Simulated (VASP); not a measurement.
# Li2CrCdS4 (C2) in VASP: single point with r2SCAN

Aim: the single point of Li2CrCdS4 with r2SCAN.

All numbers are computed with VASP 6.6.1; they aren't measurements. Logs are shortened: lines on timing, memory, paths and dates and some standing lists are left out, and cuts for length are marked.

### 1 The cell of the first run

The structure is monoclinic, space group C2 (No. 5). Conventional cell: a = 8.676 Å, b = 8.806 Å, c = 6.153 Å, α = 90.00°, β = 134.74°, γ = 90.00°. Within 3.1 Å of Cd (site symmetry 2) lie 4 S at 2.34 to 2.35 Å. Cr (site symmetry 2) has 4 S at 2.22 to 2.23 Å within 2.9 Å. Li (site symmetry 2) has 8 S at 2.55 to 4.12 Å and 4 Cd at 3.59 to 4.01 Å and 4 Li at 3.74 to 3.84 Å and 5 Cr at 4.04 to 4.39 Å within 4.4 Å. Within 3.2 Å of Li (site symmetry 2) lie 4 S at 2.42 to 2.68 Å. Within 2.9 Å of S (site symmetry 1) lie 1 Cr at 2.22 Å and 1 Cd at 2.35 Å and 2 Li at 2.55 to 2.68 Å. S (site symmetry 1) has 1 Cr at 2.23 Å and 1 Cd at 2.34 Å and 2 Li at 2.42 to 2.88 Å within 2.9 Å.

### 2 Single point, r2SCAN

File POSCAR:

```
Li2CrCdS4
1.0
    4.3378894500      4.4028507800      0.0000000000
    4.3378894500     -4.4028507800      0.0000000000
    4.3445259700      0.0000000000     -4.3703886500
Cd Cr Li S
1 1 2 4
Direct
    0.0054000000      0.9946000000      0.5000000000
    0.2550500000      0.7449500000      0.0000000000
    0.7966000000      0.2034000000      0.0000000000
    0.5373000000      0.4627000000      0.5000000000
    0.6156000000      0.8502000000      0.9741000000
    0.1498000000      0.3844000000      0.0259000000
    0.3335000000      0.0803000000      0.5618000000
    0.9197000000      0.6665000000      0.4382000000
```

File INCAR.step1:

```
SYSTEM = Li2CrCdS4
ALGO = Normal
EDIFF = 1E-4
ENCUT = 520
GGA = PE
ISMEAR = -1
LASPH = .True.
LCHARG = .False.
LREAL = .False.
LWAVE = .True.
NBANDS = 37
NELM = 100
PREC = Accurate
SIGMA = 0.1
```

File INCAR.step2:

```
SYSTEM = Li2CrCdS4
ALGO = Normal
EDIFF = 1E-7
ENCUT = 520
ISIF = 2
ISMEAR = -1
ISTART = 1
LASPH = .True.
LCHARG = .True.
LELF = .True.
LMIXTAU = .True.
LREAL = .False.
LVHAR = .True.
LWAVE = .False.
METAGGA = R2SCAN
NBANDS = 37
NELM = 100
PREC = Accurate
SIGMA = 0.1
```

File KPOINTS:

```
k-points
0
Gamma
  4 4 4
  0 0 0
```

Potentials or basis: VASP PAW PBE potentials, release 64 (Cd, Cr_pv, Li_sv, S).

Launch:

```bash
$ cat potpaw_PBE.64/Cd/POTCAR potpaw_PBE.64/Cr_pv/POTCAR potpaw_PBE.64/Li_sv/POTCAR potpaw_PBE.64/S/POTCAR > POTCAR
$ cp INCAR.step1 INCAR
$ mpirun -np 1 vasp_std > vasp.out
$ cp INCAR.step2 INCAR
$ mpirun -np 1 vasp_std > vasp.out
```

OUTCAR:

```text
SYSTEM = Li2CrCdS4
   EDIFF = 1E-7
   ENCUT = 520
   ISIF = 2
   ISMEAR = -1
   ISTART = 1
   LASPH = .True.
   LREAL = .False.
   METAGGA = R2SCAN
   NELM = 100
   PREC = Accurate

 ion  position               nearest neighbor table
   1  0.005  0.995  0.500-   7 2.34   8 2.34   5 2.35   6 2.35
   2  0.255  0.745  0.000-   5 2.22   6 2.22   7 2.23   8 2.23
   3  0.797  0.203  0.000-   5 2.55   6 2.55
   4  0.537  0.463  0.500-   7 2.42   8 2.42   6 2.68   5 2.68
   5  0.616  0.850  0.974-   2 2.22   1 2.35   3 2.55   4 2.68
   6  0.150  0.384  0.026-   2 2.22   1 2.35   3 2.55   4 2.68
   7  0.334  0.080  0.562-   2 2.23   1 2.34   4 2.42
   8  0.920  0.666  0.438-   2 2.23   1 2.34   4 2.42

  LATTYP: Found a base centered monoclinic cell.
 ALAT       =     8.6757789000
 B/A-ratio  =     1.0149753309
 C/A-ratio  =     0.7092218542
 COS(beta)  =    -0.7039194421

  Lattice vectors:

 A1 = (   4.3378894500,   4.4028507800,   0.0000000000)
 A2 = (   4.3378894500,  -4.4028507800,   0.0000000000)
 A3 = (  -4.3312529300,   0.0000000000,  -4.3703886500)

Analysis of symmetry for initial positions (statically):
=====================================================================
 Subroutine PRICEL returns:
 Original cell was already a primitive cell.

 Routine SETGRP: Setting up the symmetry group for a
 base centered monoclinic supercell.

 Subroutine GETGRP returns: Found  2 space group operations
 (whereof  2 operations were pure point group operations)
 out of a pool of  4 trial point group operations.

The static configuration has the point symmetry C_2 .

Analysis of symmetry for dynamics (positions and initial velocities):
=====================================================================
 Subroutine PRICEL returns:
 Original cell was already a primitive cell.

 Routine SETGRP: Setting up the symmetry group for a
 base centered monoclinic supercell.

 Subroutine GETGRP returns: Found  2 space group operations
 (whereof  2 operations were pure point group operations)
 out of a pool of  4 trial point group operations.

The dynamic configuration has the point symmetry C_2 .

 Subroutine INISYM returns: Found  2 space group operations
 (whereof  2 operations are pure point group operations),
 and found     1 'primitive' translations

----------------------------------------------------------------------------------------

                                     Primitive cell

  volume of cell :     166.9408

  direct lattice vectors                    reciprocal lattice vectors
     4.337889450  4.402850780  0.000000000     0.115263426  0.113562786  0.114581331
     4.337889450 -4.402850780  0.000000000     0.115263426 -0.113562786  0.114581331
     4.344525970  0.000000000 -4.370388650     0.000000000  0.000000000 -0.228812602

  length of vectors
     6.180807380  6.180807380  6.162402361     0.198270132  0.198270132  0.228812602

  position of ions in fractional coordinates (direct lattice)
     0.005400000  0.994600000  0.500000000
     0.255050000  0.744950000  0.000000000
     0.796600000  0.203400000  0.000000000
     0.537300000  0.462700000  0.500000000
     0.615600000  0.850200000  0.974100000
     0.149800000  0.384400000  0.025900000
     0.333500000  0.080300000  0.561800000
     0.919700000  0.666500000  0.438200000

  ion indices of the primitive-cell ions
   primitive index   ion index
                 1           1
                 2           2
                 3           3
                 4           4
                 5           5
                 6           6
                 7           7
                 8           8

----------------------------------------------------------------------------------------

 KPOINTS: k-points

Automatic generation of k-mesh.
 Grid dimensions read from file:
 generate k-points for:    4    4    4

 Generating k-lattice:

  Cartesian coordinates                     Fractional coordinates (reciprocal lattice)
     0.028815857  0.028390696  0.028645333     0.250000000 -0.000000000 -0.000000000
     0.028815857 -0.028390696  0.028645333    -0.000000000  0.250000000 -0.000000000
     0.000000000  0.000000000 -0.057203151     0.000000000  0.000000000  0.250000000

  Length of vectors
     0.049567533  0.049567533  0.057203151

  Shift w.r.t. Gamma in fractional coordinates (k-lattice)
     0.000000000  0.000000000  0.000000000

 Subroutine IBZKPT returns following result:
 ===========================================

 Found     24 irreducible k-points:

 Following reciprocal coordinates:
            Coordinates               Weight
  0.000000  0.000000  0.000000      1.000000
  0.250000 -0.000000 -0.000000      4.000000
  0.500000 -0.000000 -0.000000      2.000000
  0.250000  0.250000 -0.000000      2.000000
  0.500000  0.250000  0.000000      4.000000
 -0.250000  0.250000  0.000000      2.000000
[... 16 lines left out ...]
 -0.250000  0.250000  0.500000      2.000000
  0.500000  0.500000  0.500000      1.000000
   k-points           NKPTS =     24   k-points in BZ     NKDIM =     24   number of bands    NBANDS=     37
   number of dos      NEDOS =    301   number of ions     NIONS =      8
   total plane-waves  NPLWV = 110592
   dimension x,y,z NGX =    48 NGY =   48 NGZ =   48
   dimension x,y,z NGXF=    96 NGYF=   96 NGZF=   96
   ions per type =               1   1   2   4
   NGX,Y,Z   is equivalent  to a cutoff of  12.91, 12.91, 12.95 a.u.
   NGXF,Y,Z  is equivalent  to a cutoff of  25.82, 25.82, 25.90 a.u.
 SYSTEM =  Li2CrCdS4
   PREC   = accura    normal or accurate (medium, high low for compatibility)
   ISTART =      1    job   : 0-new  1-cont  2-samecut
   ICHARG =      0    charge: 1-file 2-atom 10-const
   ISPIN  =      1    spin polarized calculation?
   LNONCOLLINEAR =      F non collinear calculations
   LSORBIT =      F    spin-orbit coupling
   LASPH  =      T    aspherical Exc in radial PAW
   ENCUT  =  520.0 eV  38.22 Ry    6.18 a.u.  11.49 11.49 11.46*2*pi/ulx,y,z
   NELM   =    100;   NELMIN=  2; NELMDL=  0     # of ELM steps
   EDIFF  = 0.1E-06   stopping-criterion for ELM
   LREAL  =      F    real-space projection
   EDIFFG = 0.1E-05   stopping-criterion for IOM
   NSW    =      0    number of steps for IOM
   IBRION =     -1    ionic relax: 0-MD 1-quasi-New 2-CG
   NFREE  =      0    steps in history (QN), initial steepest desc. (CG)
   ISIF   =      2    stress and relaxation
   ISYM   =      2    0-nonsym 1-usesym 2-fastsym
   POTIM  = 0.5000    time-step for ionic-motion
   TEBEG  =    0.0;   TEEND  =   0.0 temperature during run
   PSTRESS=    0.0 pullay stress
   NELECT =      54.0000    total number of electrons
   NUPDOWN=      -1.0000    fix difference up-down
   EMIN   =  10.00;   EMAX   =-10.00  energy-range for DOS
   EFERMI =   0.00;   METHOD = LEGACY
   ISMEAR =    -1;   SIGMA  =   0.10  broadening in eV -4-tet -1-fermi 0-gaus
   EFERMI_NEDOS =   21; number of points for ismear=-14 and -15
   IALGO  =     38    algorithm
   IMIX   =      4    mixing-type and parameters
     AMIX     =   0.40;   BMIX     =  1.00
     AMIX_MAG =   1.60;   BMIX_MAG =  1.00
  volume/ion in A,a.u.               =      20.87       140.82
  Fermi-wavevector in a.u.,A,eV,Ry     =   1.123790  2.123656 17.182858  1.262904
  Thomas-Fermi vector in A             =   2.260458
   LORBIT       =      0    0 simple, 1 ext, 2 COOP (PROOUT), +10 PAW based schemes
   METAGGA = R2SCAN    functional components
   LHFCALC =     F    Hartree Fock is set to
   AEXX    =    0.0000 exact exchange contribution
   IVDW    =     0    specifies the selected vdW correction
   LEPSILON=     F    determine dielectric tensor
   LRPA    =     F    only Hartree local field effects (RPA)
 non-spin polarized calculation
  energy-cutoff  :      520.00
  volume of cell :      166.94
 maximum number of plane-waves:      4529
 NGX is ok and might be reduce to    48
   NGX = 23   NGY = 23   NGZ = 23

 number of electron      53.9999991 magnetization

 Free energy of the ion-electron system (eV)
  ---------------------------------------------------
  ext. energy  EPLUGINS =         0.00000000
  ---------------------------------------------------
  free energy    TOTEN  =       -77.66945041 eV

  energy without entropy =      -77.46753003  energy(sigma->0) =      -77.56849022

 E-fermi :   2.8987     XC(G=0):  -9.3293

 val. band max:        2.8895155197   @ k =   0.0000   0.0000   0.0000
 cond. band min:       2.9144490818   @ k =  -0.2500   0.2500   0.0000
 fundamental gap:      0.0249335621
 Fermi energy:         2.8987082362

 k-point     1 :       0.0000    0.0000    0.0000
  band No.  band energies     occupation
      1     -45.2419      2.00000
      2     -44.6244      2.00000
      3     -42.4083      2.00000
      4     -42.3491      2.00000
      5     -42.3286      2.00000
      6     -11.2385      2.00000
[... 29 lines left out ...]
     36       9.6650      0.00000
     37       9.8514      0.00000

 k-point     2 :       0.2500   -0.0000   -0.0000
  band No.  band energies     occupation
      1     -45.2419      2.00000
      2     -44.6244      2.00000
      3     -42.4083      2.00000
      4     -42.3491      2.00000
      5     -42.3286      2.00000
      6     -11.1122      2.00000
[... 29 lines left out ...]
     36       8.9306      0.00000
     37       9.3252      0.00000

 k-point     3 :       0.5000   -0.0000   -0.0000
  band No.  band energies     occupation
      1     -45.2419      2.00000
      2     -44.6243      2.00000
      3     -42.4083      2.00000
      4     -42.3491      2.00000
      5     -42.3286      2.00000
      6     -10.9159      2.00000
[... 29 lines left out ...]
     36       8.7673      0.00000
     37       8.9042      0.00000

 k-point     4 :       0.2500    0.2500   -0.0000
  band No.  band energies     occupation
      1     -45.2419      2.00000
      2     -44.6243      2.00000
      3     -42.4083      2.00000
      4     -42.3491      2.00000
      5     -42.3286      2.00000
      6     -10.9360      2.00000
[... 29 lines left out ...]
     36       8.4885      0.00000
     37       9.2291      0.00000
[... 683 lines left out ...]
      1     -45.2419      2.00000
      2     -44.6244      2.00000
      3     -42.4083      2.00000
      4     -42.3491      2.00000
      5     -42.3286      2.00000
      6     -10.8498      2.00000
[... 29 lines left out ...]
     36       8.4452      0.00000
     37       9.2373      0.00000

 k-point    23 :      -0.2500    0.2500    0.5000
  band No.  band energies     occupation
      1     -45.2419      2.00000
      2     -44.6243      2.00000
      3     -42.4083      2.00000
      4     -42.3491      2.00000
      5     -42.3286      2.00000
      6     -10.7211      2.00000
[... 29 lines left out ...]
     36       8.4771      0.00000
     37       9.2537      0.00000

 k-point    24 :       0.5000    0.5000    0.5000
  band No.  band energies     occupation
      1     -45.2419      2.00000
      2     -44.6243      2.00000
      3     -42.4083      2.00000
      4     -42.3491      2.00000
      5     -42.3286      2.00000
      6     -10.7168      2.00000
[... 29 lines left out ...]
     36       8.8650      0.00000
     37       9.0237      0.00000

------------------------ aborting loop because EDIFF is reached ----------------------------------------

  FORCE on cell =-STRESS in cart. coord.  units (eV):
  Direction    XX          YY          ZZ          XY          YZ          ZX
  --------------------------------------------------------------------------------------
  -------------------------------------------------------------------------------------
  Total        3.2587971      2.3106027      1.2358338      0.0000000      0.0000000     -0.1325168
  in kB       31.2755826     22.1754972     11.8606407      0.0000000      0.0000000     -1.2718007
  external PRESSURE =      21.7705735 kB  Pullay stress =       0.0000000 kB

 VOLUME and BASIS-vectors are now :
 -----------------------------------------------------------------------------
  energy-cutoff  :      520.00
  volume of cell :      166.94
      direct lattice vectors                 reciprocal lattice vectors
     4.337889450  4.402850780  0.000000000     0.115263426  0.113562786  0.114581331
     4.337889450 -4.402850780  0.000000000     0.115263426 -0.113562786  0.114581331
     4.344525970  0.000000000 -4.370388650     0.000000000  0.000000000 -0.228812602

 POSITION                                       TOTAL-FORCE (eV/Angst)
 -----------------------------------------------------------------------------------
      6.51015     -4.35530     -2.18519        -0.000000     -0.041079      0.000000
      4.33789     -2.15696      0.00000        -0.000000     -0.064795      0.000000
      4.33789      2.61177      0.00000        -0.000000     -0.157250      0.000000
      6.51015      0.32845     -2.18519        -0.000000     -0.262095      0.000000
     10.59048     -1.03291     -4.25720        -0.760374     -1.162059     -1.790071
      2.42982     -1.03291     -0.11319         0.760374     -1.162059      1.790071
      4.23577      1.11480     -2.45528         1.709765      1.424669     -0.839059
      8.78453      1.11480     -1.91510        -1.709765      1.424669      0.839059
 -----------------------------------------------------------------------------------
    total drift:                                0.000000     -0.009984     -0.000000

  FREE ENERGIE OF THE ION-ELECTRON SYSTEM (eV)
  ---------------------------------------------------
  free  energy   TOTEN  =       -77.6694504132 eV

  energy  without entropy=      -77.4675300325  energy(sigma->0) =      -77.56849022
```

It took 10 min on 1 thread of Intel Xeon Platinum 8488C (Sapphire Rapids), shared host; peak memory 0.46 GiB.

What came out:

| Property | Result |
| --- | --- |
| Free energy | -77.6695 eV |
| Largest force | 2.378 eV/Å |
| Band gap on the k mesh | zero (bands 27 and 28 overlap by 0.37 eV) |

Forces in eV/Å, atoms in the order of the input:
```
Cd   0.000 -0.041  0.000
Cr   0.000 -0.065  0.000
Li   0.000 -0.157  0.000
Li   0.000 -0.262  0.000
S   -0.760 -1.162 -1.790
S    0.760 -1.162  1.790
S    1.710  1.425 -0.839
S   -1.710  1.425  0.839
```

Levels at points of the mesh, in eV from the Fermi level:
```csv
k point,band 25,band 26,band 27,band 28,band 29,band 30
"(0.00, 0.00, 0.00)",-2.41,-2.27,-0.01,0.05,1.18,1.31
"(0.50, 0.00, 0.00)",-2.03,-1.50,-0.23,0.20,0.82,0.98
"(0.50, 0.50, 0.00)",-1.84,-1.70,-0.52,-0.23,0.73,0.81
"(0.00, 0.00, 0.50)",-2.04,-1.27,0.07,0.21,0.70,1.05
"(0.50, 0.00, 0.50)",-2.07,-1.48,-0.24,0.19,0.81,0.97
"(0.50, 0.50, 0.50)",-2.06,-1.23,0.08,0.19,0.74,0.99
```

Caveat: the cutoff is under 1.25 times the usual one of these potentials, so pressure, stress and relaxed cells hold a basis-set (Pulay) error; the PAW data sets were made with another functional, which shifts forces and pressure a little; the run has no spin polarisation.
